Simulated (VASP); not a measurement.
# BP in VASP: a series of runs

BP is run at these levels: HSE06; tasks: single point.

Everything below comes from runs of VASP 6.6.1. Logs are shortened: lines on timing, memory, paths and dates and some standing lists are left out, and cuts for length are marked.

**1. The cell of the first run**

It takes space group R3m (No. 160, trigonal). The conventional cell has a = 3.208 Å, b = 3.208 Å, c = 8.251 Å, α = 90.00°, β = 90.00°, γ = 120.00°. Within 2.6 Å of B (site symmetry 3m) lie 4 P at 1.98 to 2.05 Å. Within 2.6 Å of P (site symmetry 3m) lie 4 B at 1.98 to 2.05 Å.

**2. Single point, HSE06 (strain along [111] +5.0%)**

POSCAR

```
BP
1.0
    0.0756105226      2.3439262006      2.3439262006
    2.3439262006      0.0756105226      2.3439262006
    2.3439262006      2.3439262006      0.0756105226
B P
1 1
Direct
    0.0007084724      0.0007084724      0.0007084724
    0.2492915276      0.2492915276      0.2492915276
```

INCAR.step1

```
ALGO = Normal ; EDIFF = 1E-5
ENCUT = 520 ; GGA = PE
ISIF = 2 ; ISMEAR = 0
LASPH = True ; LCHARG = False
LREAL = False ; LWAVE = True
NBANDS = 11 ; NELM = 60
PREC = Accurate ; SIGMA = 0.01
```

INCAR.step2

```
ALGO = Normal ; EDIFF = 1E-6
ENCUT = 520 ; GGA = PE
HFSCREEN = 0.2079 ; ISIF = 2
ISMEAR = 0 ; ISTART = 1
LASPH = True ; LCHARG = False
LHFCALC = True ; LREAL = False
LWAVE = False ; NBANDS = 11
NELM = 60 ; PREC = Accurate
PRECFOCK = Normal ; SIGMA = 0.01
```

KPOINTS

```
k-points
0
Gamma
  6 6 6
```

Potentials or basis: VASP PAW PBE potentials, release 64 (B, P).

Started as:

```bash
$ cat potpaw_PBE.64/B/POTCAR potpaw_PBE.64/P/POTCAR > POTCAR
$ cp INCAR.step1 INCAR
$ mpirun -np 1 vasp_std > vasp.out
$ cp INCAR.step2 INCAR
$ mpirun -np 1 vasp_std > vasp.out
```

OUTCAR:

```text
EDIFF = 1E-6
   ENCUT = 520
   GGA = PE
   HFSCREEN = 0.2079
   ISIF = 2
   ISMEAR = 0
   ISTART = 1
   LASPH = True
   LHFCALC = True
   LREAL = False
   NELM = 60
   PREC = Accurate
   PRECFOCK = Normal

 ion  position               nearest neighbor table
   1  0.001  0.001  0.001-   2 1.98   2 1.98   2 1.98   2 2.05
   2  0.249  0.249  0.249-   1 1.98   1 1.98   1 1.98   1 2.05

  LATTYP: Found a trigonal (rhomboedric) cell.
 ALAT       =     3.3156744440
 COS(alpha) =     0.5319812793

  Lattice vectors:

 A1 = (   0.0756105226,   2.3439262006,   2.3439262006)
 A2 = (   2.3439262006,   0.0756105226,   2.3439262006)
 A3 = (   2.3439262006,   2.3439262006,   0.0756105226)

Analysis of symmetry for initial positions (statically):
=====================================================================
 Subroutine PRICEL returns:
 Original cell was already a primitive cell.

 Routine SETGRP: Setting up the symmetry group for a
 trigonal (rhombohedral) supercell.

 Subroutine GETGRP returns: Found  6 space group operations
 (whereof  6 operations were pure point group operations)
 out of a pool of 12 trial point group operations.

The static configuration has the point symmetry C_3v.

Analysis of symmetry for dynamics (positions and initial velocities):
=====================================================================
 Subroutine PRICEL returns:
 Original cell was already a primitive cell.

 Routine SETGRP: Setting up the symmetry group for a
 trigonal (rhombohedral) supercell.

 Subroutine GETGRP returns: Found  6 space group operations
 (whereof  6 operations were pure point group operations)
 out of a pool of 12 trial point group operations.

The dynamic configuration has the point symmetry C_3v.

 Subroutine INISYM returns: Found  6 space group operations
 (whereof  6 operations are pure point group operations),
 and found     1 'primitive' translations

----------------------------------------------------------------------------------------

                                     Primitive cell

  volume of cell :      24.5092

  direct lattice vectors                    reciprocal lattice vectors
     0.075610523  2.343926201  2.343926201    -0.223926728  0.216929018  0.216929018
[... 100 lines left out ...]
   EFERMI =   0.00;   METHOD = LEGACY
   ISMEAR =     0;   SIGMA  =   0.01  broadening in eV -4-tet -1-fermi 0-gaus
   EFERMI_NEDOS =   21; number of points for ismear=-14 and -15
   IALGO  =     38    algorithm
   IMIX   =      1    mixing-type and parameters
     AMIX     =   0.40;   BMIX     =  1.00
     AMIX_MAG =   1.60;   BMIX_MAG =  1.00
  volume/ion in A,a.u.               =      12.25        82.70
  Fermi-wavevector in a.u.,A,eV,Ry     =   1.127184  2.130069 17.286804  1.270544
  Thomas-Fermi vector in A             =   2.263869
   LORBIT       =      0    0 simple, 1 ext, 2 COOP (PROOUT), +10 PAW based schemes
   GGA     = PE    functional components
   LHFCALC =     T    Hartree Fock is set to
   PRECFOCK=normal    Normal, Fast or Accurate (Low or Medium for compatibility)
   ENCUT4O =  -1.0   cutoff for four orbital integrals eV
   NKREDX  =     1    reduce k-point grid by
   NKREDY  =     1    reduce k-point grid by
   NKREDZ  =     1    reduce k-point grid by
   AEXX    =    0.2500 exact exchange contribution
   HFSCREEN=    0.2079 screening length (either q_TF or 0.3 A-1)
   HFSCREENC=   0.2079 screening length for correlation (either q_TF or 0.3 A-1)
   ENCUTFOCK=  -1.0 apply spherical cutoff to Coloumb kernel
   IVDW    =     0    specifies the selected vdW correction
   LEPSILON=     F    determine dielectric tensor
   LRPA    =     F    only Hartree local field effects (RPA)
 non-spin polarized calculation
 Gauss-broadening in eV      SIGMA  =   0.01
  energy-cutoff  :      520.00
  volume of cell :       24.51
 maximum number of plane-waves:       672
 NGX is ok and might be reduce to    28
  NGX = 20; NGY = 20; NGZ = 20

 number of electron       8.0000000 magnetization

 Free energy of the ion-electron system (eV)
  ---------------------------------------------------
  ext. energy  EPLUGINS =         0.00000000
  ---------------------------------------------------
  free energy    TOTEN  =       -14.73975099 eV

  energy without entropy =      -14.73975099  energy(sigma->0) =      -14.73975099

 E-fermi :   6.6695     XC(G=0):  -8.8496

 val. band max:        6.5509867131   @ k =   0.0000   0.0000   0.0000
 cond. band min:       8.4043625982   @ k =   0.5000   0.5000  -0.0000
 fundamental gap:      1.8533758851
 Fermi energy:         6.6695112964

 k-point     1 :       0.0000    0.0000    0.0000
  band No.  band energies     occupation
      1     -10.1951      2.00000
      2       6.2457      2.00000
      3       6.5510      2.00000
      4       6.5510      2.00000
      5       9.9861      0.00000
      6      11.0284      0.00000
      7      11.0284      0.00000
      8      14.5301      0.00000
      9      18.7711      0.00000
     10      19.7743      0.00000
     11      19.7743      0.00000
[... 309 lines left out ...]
 k-point    24 :      -0.3333    0.5000    0.1667
  band No.  band energies     occupation
      1      -4.8933      2.00000
      2      -2.4809      2.00000
      3       0.8875      2.00000
      4       1.1349      2.00000
      5      10.9820      0.00000
      6      11.9730      0.00000
      7      16.3575      0.00000
      8      17.5794      0.00000
      9      20.5549      0.00000
     10      23.7703      0.00000
     11      24.0047      0.00000

 [... further k-points ...]

------------------------ aborting loop because EDIFF is reached ----------------------------------------

  FORCE on cell =-STRESS in cart. coord.  units (eV):
  Direction    XX          YY          ZZ          XY          YZ          ZX
  --------------------------------------------------------------------------------------
  -------------------------------------------------------------------------------------
  Total       -1.3795746     -1.3795746     -1.3795746     -0.8813643     -0.8813643     -0.8813643
  in kB      -90.1832729    -90.1832729    -90.1832729    -57.6150927    -57.6150927    -57.6150927
  external PRESSURE =     -90.1832729 kB  Pullay stress =       0.0000000 kB

 VOLUME and BASIS-vectors are now :
 -----------------------------------------------------------------------------
  energy-cutoff  :      520.00
  volume of cell :       24.51
      direct lattice vectors                 reciprocal lattice vectors
     0.075610523  2.343926201  2.343926201    -0.223926728  0.216929018  0.216929018
     2.343926201  0.075610523  2.343926201     0.216929018 -0.223926728  0.216929018
     2.343926201  2.343926201  0.075610523     0.216929018  0.216929018 -0.223926728

 POSITION                                       TOTAL-FORCE (eV/Angst)
 -----------------------------------------------------------------------------------
      0.00337      0.00337      0.00337         0.007742      0.007742      0.007742
      1.18749      1.18749      1.18749        -0.007742     -0.007742     -0.007742
 -----------------------------------------------------------------------------------
    total drift:                               -0.000017     -0.000017     -0.000017

  FREE ENERGIE OF THE ION-ELECTRON SYSTEM (eV)
  ---------------------------------------------------
  free  energy   TOTEN  =       -14.7397509928 eV

  energy  without entropy=      -14.7397509928  energy(sigma->0) =      -14.73975099
```

OUTCAR.step1:

```text
EDIFF = 1E-5
   ENCUT = 520
   GGA = PE
   ISIF = 2
   ISMEAR = 0
[... 559 lines left out ...]
 -----------------------------------------------------------------------------------
      0.00337      0.00337      0.00337         0.013616      0.013616      0.013616
      1.18749      1.18749      1.18749        -0.013616     -0.013616     -0.013616
 -----------------------------------------------------------------------------------
    total drift:                                0.000007      0.000007      0.000007

  FREE ENERGIE OF THE ION-ELECTRON SYSTEM (eV)
  ---------------------------------------------------
  free  energy   TOTEN  =       -12.8531775431 eV

  energy  without entropy=      -12.8531775431  energy(sigma->0) =      -12.85317754
```

It took 16 min on 1 thread of Intel Xeon Platinum 8259CL at 2.50GHz (Skylake/Cascade Lake), shared host; peak memory 0.26 GiB.

What came out:

| Item | Value |
| --- | --- |
| Free energy | -14.7398 eV |
| Pressure | -9.0 GPa |
| Largest force | 0.013 eV/Å |
| Band gap on the k mesh | 1.85 eV (least direct gap 3.44 eV) |

Forces in eV/Å, atoms in the order of the input:
```
B    0.008  0.008  0.008
P   -0.008 -0.008 -0.008
```

Caveat: the cell differs from its parent crystal (strain along [111] +5.0%); the cell stands under tension; the PAW data sets were made with another functional, which shifts forces and pressure a little. A k mesh can miss the band edges.

**3. Single point, HSE06 (epitaxial 111 strain +5.0%)**

POSCAR

```
BP
1.0
   -0.0874149876      2.2943164744      2.2943164744
    2.2943164744     -0.0874149876      2.2943164744
    2.2943164744      2.2943164744     -0.0874149876
B P
1 1
Direct
   -0.0011357198     -0.0011357198     -0.0011357198
    0.2511357198      0.2511357198      0.2511357198
```

INCAR.step1

```
SYSTEM = BP
PREC = Accurate
ENCUT = 520
EDIFF = 1E-5
ISMEAR = 0
SIGMA = 0.01
LREAL = .FALSE.
LASPH = .TRUE.
NELM = 60
ALGO = Normal
ISIF = 2
LWAVE = .TRUE.
LCHARG = .FALSE.
NBANDS = 11
GGA = PE
```

INCAR.step2

```
SYSTEM = BP
PREC = Accurate
ENCUT = 520
EDIFF = 1E-6
ISMEAR = 0
SIGMA = 0.01
LREAL = .FALSE.
LASPH = .TRUE.
NELM = 60
ALGO = Normal
ISIF = 2
LWAVE = .FALSE.
LCHARG = .FALSE.
GGA = PE
LHFCALC = .TRUE.
HFSCREEN = 0.2079
PRECFOCK = Normal
NBANDS = 11
ISTART = 1
```

KPOINTS

```
Automatic mesh
0
G
  6 6 6
  0 0 0
```

Potentials or basis: VASP PAW PBE potentials, release 64 (B, P).

Started as:

```bash
$ cat potpaw_PBE.64/B/POTCAR potpaw_PBE.64/P/POTCAR > POTCAR
$ cp INCAR.step1 INCAR
$ mpirun -np 1 vasp_std > vasp.out
$ cp INCAR.step2 INCAR
$ mpirun -np 1 vasp_std > vasp.out
```

Wall time 13 min (1 thread of Intel Xeon Platinum 8259CL at 2.50GHz (Skylake/Cascade Lake), shared host); peak memory 0.25 GiB.

It converged, with:

```yaml
Free_energy: -14.6503 eV
Pressure: -14.2 GPa
Largest_force: 0.019 eV/Å
Band_gap_on_the_k_mesh: 1.81 eV (least direct gap 3.74 eV)
```

Forces in eV/Å, atoms in the order of the input:
```
B   -0.011 -0.011 -0.011
P    0.011  0.011  0.011
```

Stress tensor (GPa, compression positive):
```
-14.19   6.22   6.22
  6.22 -14.19   6.22
  6.22   6.22 -14.19
```

Levels at points of the mesh, in eV from the valence-band top:
| k point | band 1 | band 2 | band 3 | band 4 | band 5 | band 6 | band 7 | band 8 | band 9 |
| --- | --- | --- | --- | --- | --- | --- | --- | --- | --- |
| (0.00, 0.00, 0.00) | -16.42 | -0.23 | -0.23 | 0.00 | 3.74 | 3.74 | 4.45 | 7.45 | 11.91 |
| (0.50, 0.00, 0.00) | -13.26 | -9.48 | -1.83 | -1.81 | 4.23 | 5.30 | 5.99 | 11.04 | 14.69 |
| (0.50, 0.50, 0.00) | -11.53 | -9.23 | -4.61 | -4.01 | 1.81 | 2.62 | 12.50 | 12.87 | 15.81 |
| (0.50, 0.50, 0.50) | -12.63 | -9.48 | -2.33 | -2.33 | 3.27 | 5.22 | 5.22 | 10.46 | 15.33 |

Caveat: the cell differs from its parent crystal (epitaxial 111 strain +5.0%); the cell stands under tension; the PAW data sets were made with another functional, which shifts forces and pressure a little. A k mesh can miss the band edges.

**4. Single point, HSE06 (shear xy strain -2.0%)**

POSCAR

```
BP
1.0
   -0.0226831568      2.2683156780      2.2683156780
    2.2683156780     -0.0226831568      2.2683156780
    2.2456325213      2.2456325213      0.0000000000
B P
1 1
Direct
   -0.0007706352     -0.0007706352      0.0007706352
    0.2507706352      0.2507706352      0.2492293648
```

INCAR.step1

```
PREC = Accurate
ENCUT = 520
EDIFF = 1E-5
ISMEAR = 0
SIGMA = 0.01
LREAL = False
LASPH = True
NELM = 80
ALGO = Normal
ISIF = 2
LWAVE = True
NBANDS = 11
GGA = PE
```

INCAR.step2

```
PREC = Accurate
ENCUT = 520
EDIFF = 1E-6
ISMEAR = 0
SIGMA = 0.01
LREAL = False
LASPH = True
NELM = 80
ALGO = Normal
ISIF = 2
LWAVE = False
LCHARG = True
GGA = PE
LHFCALC = True
HFSCREEN = 0.2079
PRECFOCK = Normal
LELF = True
LVHAR = True
NBANDS = 11
ISTART = 1
```

KPOINTS

```
regular mesh
0
Gamma
  6 6 6
```

Started as:

```bash
$ cat potpaw_PBE.64/B/POTCAR potpaw_PBE.64/P/POTCAR > POTCAR
$ cp INCAR.step1 INCAR
$ mpirun -np 1 vasp_std > vasp.out
$ cp INCAR.step2 INCAR
$ mpirun -np 1 vasp_std > vasp.out
```

Wall time 17 min (1 thread of Intel Xeon Platinum 8259CL at 2.50GHz (Skylake/Cascade Lake), shared host); peak memory 0.25 GiB.

It converged, with:

- Free energy: -14.8185 eV
- Pressure: -1.8 GPa
- Largest force: 0.003 eV/Å
- Band gap on the k mesh: 1.87 eV (least direct gap 4.07 eV)

Forces on the atoms (eV/Å):
```
B    0.000  0.000 -0.003
P    0.000  0.000  0.003
```

Stress tensor (GPa, compression positive):
```
-1.81  3.93  0.00
 3.93 -1.81  0.00
 0.00  0.00 -1.89
```

Levels at points of the mesh, in eV from the valence-band top:
```csv
k point,band 1,band 2,band 3,band 4,band 5,band 6,band 7,band 8
"(0.00, 0.00, 0.00)",-17.19,-0.16,-0.09,0.00,4.07,4.23,4.44,8.64
"(0.50, 0.00, 0.00)",-13.61,-10.09,-1.96,-1.92,4.80,5.62,5.78,11.36
"(0.50, 0.50, 0.00)",-11.79,-9.66,-4.78,-4.44,1.87,2.43,13.68,13.84
"(0.00, 0.00, 0.50)",-13.43,-10.08,-2.11,-2.08,4.51,5.50,5.66,11.20
"(0.50, 0.00, 0.50)",-11.79,-9.66,-4.61,-4.61,1.97,2.32,13.72,13.74
```

Caveat: the cell differs from its parent crystal (shear xy strain -2.0%); the PAW data sets were made with another functional, which shifts forces and pressure a little.

**5. Overview**

```tsv
cell	gap on the mesh (eV)	pressure (GPa)	largest force (eV/Å)
a = 3.316 Å, angles 57.9°, 2 atoms, strain along [111] +5.0%	1.85	-9.0	0.01
a = 3.246 Å, angles 62.5°, 2 atoms, epitaxial 111 strain +5.0%	1.81	-14.2	0.02
a = 3.208, b = 3.208, c = 3.176 Å, angles 60.3, 60.3, 60.7°, 2 atoms, shear xy strain -2.0%	1.87	-1.8	-
```

Alike in all rows: task single point; level HSE06; potentials or basis VASP PAW PBE potentials, release 64 (B, P); no spin polarisation; k mesh 6 × 6 × 6; cutoff (eV) 520; smearing gaussian 0.01 eV.

Caveats: the PAW data sets were made with another functional, which shifts forces and pressure a little; the cell stands under tension (at least some runs).

Total energies depend on the potentials used, so only differences within one code and one set of settings carry meaning.
